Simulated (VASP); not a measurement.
A run of VASP 6.6.1 is set up as follows.

INCAR

```
SYSTEM = LiSc12
PREC = Accurate
ENCUT = 520
EDIFF = 1E-7
ISMEAR = -1
SIGMA = 0.15
LREAL = .False.
LASPH = .True.
NELM = 80
ALGO = Normal
ISIF = 2
LWAVE = .False.
LCHARG = .False.
GGA = PE
NBANDS = 80
```

KPOINTS

```
Automatic mesh
0
Gamma
  3 2 3
  0 0 0
```

Contents of POSCAR:

```
LiSc12
1.0
    6.6200000000      0.0000000000      0.0000000000
   -4.9650000000      8.5996320000      0.0000000000
    0.0000000000      0.0000000000      5.2761400000
Sc Li
12 1
Direct
    0.0107819006     -0.0069066277      0.0049217998
    0.1660464050      0.2026173457      0.5091446857
    0.0217036287      0.3301688852      0.0108283307
    0.1839221381      0.5595870421      0.5226865818
    0.0102662864      0.6547914336      0.0249568702
    0.2384673372      0.9124552042      0.4813017182
    0.5203505889     -0.0037544622     -0.0155676483
    0.6915212481      0.2199239285      0.4974993142
    0.5029949652      0.3139231242     -0.0006294068
    0.6283599344      0.4951785742      0.4942047969
    0.5067375294      0.6573694687      0.0196762937
    0.6659583768      0.9062966793      0.4814492386
   -0.1567304387      0.7587638044      0.5907931255
```

Potentials or basis: VASP PAW PBE potentials, release 64 (Sc_sv, Li_sv).

Run with:

```bash
$ cat potpaw_PBE.64/Sc_sv/POTCAR potpaw_PBE.64/Li_sv/POTCAR > POTCAR
$ mpirun -np 1 vasp_std > vasp.out
```

**Question.** Predict the largest force.

**Answer.** 0.017 eV/Å.

**Question.** Predict the band gap on the k mesh.

**Answer.** Zero (an odd number of electrons rules out a gap without spin polarisation).

Forces on the atoms (eV/Å):
```
Sc   0.003  0.000 -0.002
Sc   0.009 -0.001  0.000
Sc   0.003  0.002  0.003
Sc   0.000 -0.012  0.008
Sc  -0.012 -0.003  0.000
Sc  -0.012 -0.002  0.002
Sc  -0.003  0.003 -0.001
Sc  -0.005 -0.004 -0.002
Sc   0.005  0.003  0.000
Sc   0.001  0.017 -0.003
Sc   0.004  0.002 -0.002
Sc   0.003 -0.003  0.000
Li   0.004 -0.002 -0.004
```

Caveat: the k points lie up to 0.40 Å⁻¹ apart, too coarse for converged energies and pressures of a metal.

Cost: the PBE single point behind this (13 atoms in its input) took 9.9 min on one MPI rank of AMD EPYC 7R13 (Zen 3). The host was shared with other jobs.
